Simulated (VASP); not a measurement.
# SiC in VASP: single point with PBE+D4

Aim: the single point of SiC with PBE+D4.

Everything below comes from runs of VASP 6.6.1. Logs are shortened: lines on timing, memory, paths and dates and some standing lists are left out, and cuts for length are marked.

## 1. The cell of the first run

The cell holds a slab with vacuum, 2 atoms: a = 3.066 Å, b = 3.066 Å, c = 22.600 Å, α = 90.00°, β = 90.00°, γ = 120.00°.

## 2. Single point, PBE+D4

File INCAR:

```
PREC = Accurate ; ENCUT = 520
EDIFF = 1E-6 ; ISMEAR = 0
SIGMA = 0.04 ; LREAL = False
LASPH = True ; NELM = 120
ALGO = Normal ; ISIF = 2
LWAVE = False ; LCHARG = False
LDIPOL = True ; IDIPOL = 3
DIPOL = 0.5 0.5 0.336 ; GGA = PE
IVDW = 13 ; NBANDS = 11
GGA_COMPAT = False ; NELMDL = -8
```

File KPOINTS:

```
regular mesh
0
Gamma
  12 12 1
```

File POSCAR:

```
SiC
1.0
    3.0664221244      0.0000000000      0.0000000000
   -1.5332110622      2.6555994585      0.0000000000
    0.0000000000      0.0000000000     22.6000000000
Si C
1 1
Direct
    0.3333333333      0.6666666667      0.3358660687
    0.6666666667      0.3333333333      0.3354396145
```

Potentials or basis: VASP PAW PBE potentials, release 64 (Si, C).

The run is started by

```sh
$ cat potpaw_PBE.64/Si/POTCAR potpaw_PBE.64/C/POTCAR > POTCAR
$ mpirun -np 1 vasp_std > vasp.out
```

OUTCAR:

```text
PREC = Accurate
   ENCUT = 520
   EDIFF = 1E-6
   ISMEAR = 0
   LREAL = False
   LASPH = True
   NELM = 120
   ISIF = 2
   GGA = PE
   IVDW = 13
   NELMDL = -8

 ion  position               nearest neighbor table
   1  0.333  0.667  0.336-   2 1.77   2 1.77   2 1.77
   2  0.667  0.333  0.335-   1 1.77   1 1.77   1 1.77

  LATTYP: Found a hexagonal cell.
 ALAT       =     3.0664221244
 C/A-ratio  =     7.3701529284

  Lattice vectors:

 A1 = (   3.0664221244,   0.0000000000,   0.0000000000)
 A2 = (  -1.5332110622,   2.6555994585,   0.0000000000)
 A3 = (   0.0000000000,   0.0000000000,  22.6000000000)

Analysis of symmetry for initial positions (statically):
=====================================================================
 Subroutine PRICEL returns:
 Original cell was already a primitive cell.

 Routine SETGRP: Setting up the symmetry group for a
 hexagonal supercell.

 Subroutine GETGRP returns: Found  6 space group operations
 (whereof  6 operations were pure point group operations)
 out of a pool of 24 trial point group operations.

The static configuration has the point symmetry C_3v.

Analysis of symmetry for dynamics (positions and initial velocities):
=====================================================================
 Subroutine PRICEL returns:
 Original cell was already a primitive cell.

 Routine SETGRP: Setting up the symmetry group for a
 hexagonal supercell.

 Subroutine GETGRP returns: Found  6 space group operations
 (whereof  6 operations were pure point group operations)
 out of a pool of 24 trial point group operations.

The dynamic configuration has the point symmetry C_3v.

 Subroutine INISYM returns: Found  6 space group operations
 (whereof  6 operations are pure point group operations),
 and found     1 'primitive' translations

----------------------------------------------------------------------------------------

                                     Primitive cell

  volume of cell :     184.0361

  direct lattice vectors                    reciprocal lattice vectors
     3.066422124  0.000000000  0.000000000     0.326112961  0.188281406  0.000000000
    -1.533211062  2.655599458  0.000000000     0.000000000  0.376562812  0.000000000
     0.000000000  0.000000000 22.600000000     0.000000000  0.000000000  0.044247788

  length of vectors
     3.066422124  3.066422124 22.600000000     0.376562812  0.376562812  0.044247788

  position of ions in fractional coordinates (direct lattice)
     0.333333333  0.666666667  0.335866069
     0.666666667  0.333333333  0.335439614

  ion indices of the primitive-cell ions
   primitive index   ion index
                 1           1
                 2           2

----------------------------------------------------------------------------------------

 KPOINTS: regular mesh

Automatic generation of k-mesh.
 Grid dimensions read from file:
 generate k-points for:   12   12    1

 Generating k-lattice:

  Cartesian coordinates                     Fractional coordinates (reciprocal lattice)
     0.027176080  0.015690117  0.000000000     0.083333333  0.000000000  0.000000000
     0.000000000  0.031380234  0.000000000     0.000000000  0.083333333  0.000000000
     0.000000000  0.000000000  0.044247788     0.000000000  0.000000000  1.000000000

  Length of vectors
     0.031380234  0.031380234  0.044247788

  Shift w.r.t. Gamma in fractional coordinates (k-lattice)
     0.000000000  0.000000000  0.000000000

 Subroutine IBZKPT returns following result:
 ===========================================

 Found     19 irreducible k-points:

 Following reciprocal coordinates:
            Coordinates               Weight
  0.000000  0.000000  0.000000      1.000000
  0.083333  0.000000  0.000000      6.000000
  0.166667  0.000000  0.000000      6.000000
  0.250000  0.000000  0.000000      6.000000
  0.333333 -0.000000  0.000000      6.000000
  0.416667  0.000000  0.000000      6.000000
[... 11 lines left out ...]
  0.333333  0.250000  0.000000     12.000000
  0.333333  0.333333  0.000000      2.000000
   k-points           NKPTS =     19   k-points in BZ     NKDIM =     19   number of bands    NBANDS=     11
   number of dos      NEDOS =    301   number of ions     NIONS =      2
   total plane-waves  NPLWV =  96768
   dimension x,y,z NGX =    24 NGY =   24 NGZ =  168
   dimension x,y,z NGXF=    48 NGYF=   48 NGZF=  336
   ions per type =               1   1
   NGX,Y,Z   is equivalent  to a cutoff of  13.01, 13.01, 12.36 a.u.
   NGXF,Y,Z  is equivalent  to a cutoff of  26.02, 26.02, 24.72 a.u.
 SYSTEM =  unknown system
   PREC   = accura    normal or accurate (medium, high low for compatibility)
   ISTART =      0    job   : 0-new  1-cont  2-samecut
   ICHARG =      2    charge: 1-file 2-atom 10-const
   ISPIN  =      1    spin polarized calculation?
   LNONCOLLINEAR =      F non collinear calculations
   LSORBIT =      F    spin-orbit coupling
   LASPH  =      T    aspherical Exc in radial PAW
   ENCUT  =  520.0 eV  38.22 Ry    6.18 a.u.   5.70  5.70 42.02*2*pi/ulx,y,z
   NELM   =    120;   NELMIN=  2; NELMDL= -8     # of ELM steps
   EDIFF  = 0.1E-05   stopping-criterion for ELM
   LREAL  =      F    real-space projection
   EDIFFG = 0.1E-04   stopping-criterion for IOM
   NSW    =      0    number of steps for IOM
   IBRION =     -1    ionic relax: 0-MD 1-quasi-New 2-CG
   NFREE  =      0    steps in history (QN), initial steepest desc. (CG)
   ISIF   =      2    stress and relaxation
   ISYM   =      2    0-nonsym 1-usesym 2-fastsym
   POTIM  = 0.5000    time-step for ionic-motion
   TEBEG  =    0.0;   TEEND  =   0.0 temperature during run
   PSTRESS=    0.0 pullay stress
   NELECT =       8.0000    total number of electrons
   NUPDOWN=      -1.0000    fix difference up-down
   EMIN   =  10.00;   EMAX   =-10.00  energy-range for DOS
   EFERMI =   0.00;   METHOD = LEGACY
   ISMEAR =     0;   SIGMA  =   0.04  broadening in eV -4-tet -1-fermi 0-gaus
   EFERMI_NEDOS =   21; number of points for ismear=-14 and -15
   IALGO  =     38    algorithm
   IMIX   =      4    mixing-type and parameters
     AMIX     =   0.40;   BMIX     =  1.00
     AMIX_MAG =   1.60;   BMIX_MAG =  1.00
  volume/ion in A,a.u.               =      92.02       620.97
  Fermi-wavevector in a.u.,A,eV,Ry     =   0.575622  1.087767  4.508159  0.331340
  Thomas-Fermi vector in A             =   1.617791
   LORBIT       =      0    0 simple, 1 ext, 2 COOP (PROOUT), +10 PAW based schemes
   GGA     = PE    functional components
   LHFCALC =     F    Hartree Fock is set to
   AEXX    =    0.0000 exact exchange contribution
   IVDW    =    13    specifies the selected vdW correction
   LEPSILON=     F    determine dielectric tensor
   LRPA    =     F    only Hartree local field effects (RPA)
 non-spin polarized calculation
 Gauss-broadening in eV      SIGMA  =   0.04
  energy-cutoff  :      520.00
  volume of cell :      184.04
 maximum number of plane-waves:      4992
 NGX is ok and might be reduce to    24
   NGX = 11   NGY = 11   NGZ = 85

 number of electron       7.9999999 magnetization

 dipolmoment           0.000000      0.000000     -0.002279 electrons x Angstroem

 Free energy of the ion-electron system (eV)
  ---------------------------------------------------
  ext. energy  EPLUGINS =         0.00000000
  ---------------------------------------------------
  free energy    TOTEN  =       -14.04192485 eV

  energy without entropy =      -14.04192485  energy(sigma->0) =      -14.04192485

 E-fermi :  -3.3756     XC(G=0):  -1.9450

 val. band max:       -3.5409093383   @ k =   0.3333   0.3333   0.0000
 cond. band min:      -0.9467509779   @ k =   0.5000   0.0000   0.0000
 fundamental gap:      2.5941583604
 Fermi energy:        -3.3755504692

 k-point     1 :       0.0000    0.0000    0.0000
  band No.  band energies     occupation
      1     -17.3359      2.00000
      2      -7.3849      2.00000
      3      -4.8304      2.00000
      4      -4.8304      2.00000
      5      -0.4376      0.00000
      6       1.1698      0.00000
      7       1.4994      0.00000
      8       2.1763      0.00000
      9       2.2063      0.00000
     10       3.3696      0.00000
     11       3.7715      0.00000

 k-point     2 :       0.0833    0.0000    0.0000
  band No.  band energies     occupation
      1     -17.2193      2.00000
      2      -7.2627      2.00000
      3      -5.3286      2.00000
      4      -4.9673      2.00000
      5      -0.2540      0.00000
      6       1.3042      0.00000
      7       1.6502      0.00000
      8       2.3391      0.00000
      9       2.3435      0.00000
     10       3.4901      0.00000
     11       3.8621      0.00000

 k-point     3 :       0.1667    0.0000    0.0000
  band No.  band energies     occupation
      1     -16.8732      2.00000
      2      -6.9001      2.00000
      3      -6.5332      2.00000
      4      -5.3066      2.00000
      5       0.1877      0.00000
      6       1.6836      0.00000
      7       2.0815      0.00000
      8       2.5934      0.00000
      9       2.7256      0.00000
     10       3.2687      0.00000
     11       3.9271      0.00000
[... 197 lines left out ...]
 k-point    18 :       0.3333    0.2500    0.0000
  band No.  band energies     occupation
      1     -13.9438      2.00000
      2     -10.8079      2.00000
      3      -8.7511      2.00000
      4      -3.8127      2.00000
      5      -0.7228      0.00000
      6       3.3644      0.00000
      7       3.8255      0.00000
      8       4.9444      0.00000
      9       6.6306      0.00000
     10       6.7892      0.00000
     11       7.0862      0.00000

 k-point    19 :       0.3333    0.3333    0.0000
  band No.  band energies     occupation
      1     -13.7056      2.00000
      2     -10.7836      2.00000
      3      -9.2633      2.00000
      4      -3.5409      2.00000
      5      -0.8959      0.00000
      6       3.4025      0.00000
      7       3.8564      0.00000
      8       5.4065      0.00000
      9       7.1035      0.00000
     10       8.0187      0.00000
     11       8.1334      0.00000

------------------------ aborting loop because EDIFF is reached ----------------------------------------

 vacuum level on the upper side and lower side of the slab       (xc-potential included)        -0.033         0.017

  DFT-D4 for vdW energy calculation

  Edisp (eV):   -0.30035

  FORCE on cell =-STRESS in cart. coord.  units (eV):
  Direction    XX          YY          ZZ          XY          YZ          ZX
  --------------------------------------------------------------------------------------
  -------------------------------------------------------------------------------------
  Total       1.46144     1.46144    -0.00704     0.00000    -0.00000     0.00000
  in kB      12.72300    12.72300    -0.06132     0.00000    -0.00000     0.00000
  external pressure =        8.46 kB  Pullay stress =        0.00 kB

 VOLUME and BASIS-vectors are now :
 -----------------------------------------------------------------------------
  energy-cutoff  :      520.00
  volume of cell :      184.04
      direct lattice vectors                 reciprocal lattice vectors
     3.066422124  0.000000000  0.000000000     0.326112961  0.188281406  0.000000000
    -1.533211062  2.655599458  0.000000000     0.000000000  0.376562812  0.000000000
     0.000000000  0.000000000 22.600000000     0.000000000  0.000000000  0.044247788

 POSITION                                       TOTAL-FORCE (eV/Angst)
 -----------------------------------------------------------------------------------
     -0.00000      1.77040      7.59057         0.000000     -0.000000     -0.053134
      1.53321      0.88520      7.58094         0.000000      0.000000      0.053134
 -----------------------------------------------------------------------------------
    total drift:                                0.000000     -0.000000      0.000148

  FREE ENERGIE OF THE ION-ELECTRON SYSTEM (eV)
  ---------------------------------------------------
  free  energy   TOTEN  =       -14.3422764933 eV

  energy  without entropy=      -14.3422764933  energy(sigma->0) =      -14.34227649

 vacuum level on the upper side and lower side of the slab         1.439         1.490
```

Wall time 64 s (1 thread of AMD EPYC 7R13, shared host); peak memory 0.27 GiB.

Results:

| Quantity | Value |
| --- | --- |
| Free energy | -14.3423 eV |
| Largest force | 0.053 eV/Å |
| Band gap on the k mesh | 2.59 eV (least direct gap 2.65 eV) |
| Dispersion energy per atom | -0.150 eV |

Forces on the atoms (eV/Å):
```
Si   0.000  0.000 -0.053
C    0.000  0.000  0.053
```

Levels at points of the mesh, in eV from the valence-band top:
```csv
k point,band 1,band 2,band 3,band 4,band 5,band 6,band 7,band 8
"(0.00, 0.00, 0.00)",-13.79,-3.84,-1.29,-1.29,3.10,4.71,5.04,5.72
"(0.50, 0.00, 0.00)",-10.77,-7.92,-2.83,-0.71,2.59,4.01,8.10,9.21
```
